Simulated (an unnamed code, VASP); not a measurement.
One calculation of KBr, two programs

INCAR

```
SYSTEM = KBr
ALGO = Normal
EDIFF = 1E-7
ENCUT = 520
GGA = PE
ISIF = 2
ISMEAR = -1
LASPH = .True.
LCHARG = .True.
LELF = .True.
LREAL = .False.
LVHAR = .True.
LWAVE = .False.
NBANDS = 15
NELM = 60
PREC = Accurate
SIGMA = 0.02
```

Contents of KPOINTS:

```
k-points
0
Gamma
  6 6 6
  0 0 0
```

Contents of POSCAR:

```
KBr
1.0
    0.0866840053      3.3022478201      3.3022478201
    3.3022478201      0.0866840053      3.3022478201
    3.3889318254      3.3889318254      0.0000000000
K Br
1 1
Direct
    0.0000000000      0.0000000000      0.0000000000
    0.5000000000      0.5000000000      0.5000000000
```

Input for the unnamed code:

```yaml
crystal:
  lattice:
    - [0.0866840053, 3.3022478201, 3.3022478201]
    - [3.3022478201, 0.0866840053, 3.3022478201]
    - [3.3889318254, 3.3889318254, 0.0]
  atoms:
    - { symbol: K, position: [0.0, 0.0, 0.0] }
    - { symbol: Br, position: [0.5, 0.5, 0.5] }
kpoints:
  mp_grid: { grid: [6, 6, 6] }
  band_path:
    path:
      - [0.0, 0.0, 0.0]
      - [0.5, 0.0, 0.5]
      - [0.625, 0.25, 0.625]
      - [0.375, 0.375, 0.75]
      - [0.5, 0.5, 0.5]
      - [0.5, 0.25, 0.75]
    npoints: 1
hamiltonian:
  xc: pbe
scf:
  occupations: { method: fermi_dirac, width: 0.02 }
  n_extra_bands: 4
output:
  forces: true
  stress: true
  eigenvalues: true
```

Change from the starting cell: shear_xy strain +5.2%.

Alike in both runs: task single point; functional PBE; k mesh 6 × 6 × 6; occupations fermi-dirac, width 0.02 eV; no spin polarisation.

```csv
,VASP,unnamed code
version,VASP 6.6.1,unnamed code
potentials or method,"VASP PAW PBE potentials, release 64 (K_sv, Br)","plane waves, PAW"
plane-wave cutoff (eV),520,420
valence electrons in the cell,16,16
```

```csv
,VASP,unnamed code,unnamed code less VASP
gap on the k mesh at the Fermi level (eV),4.36,4.36,+0.001
pressure (GPa),0.7,0.7,-0.04
"traceless stress, the component that is largest in VASP (GPa)",-0.26,-0.27,-0.002
```
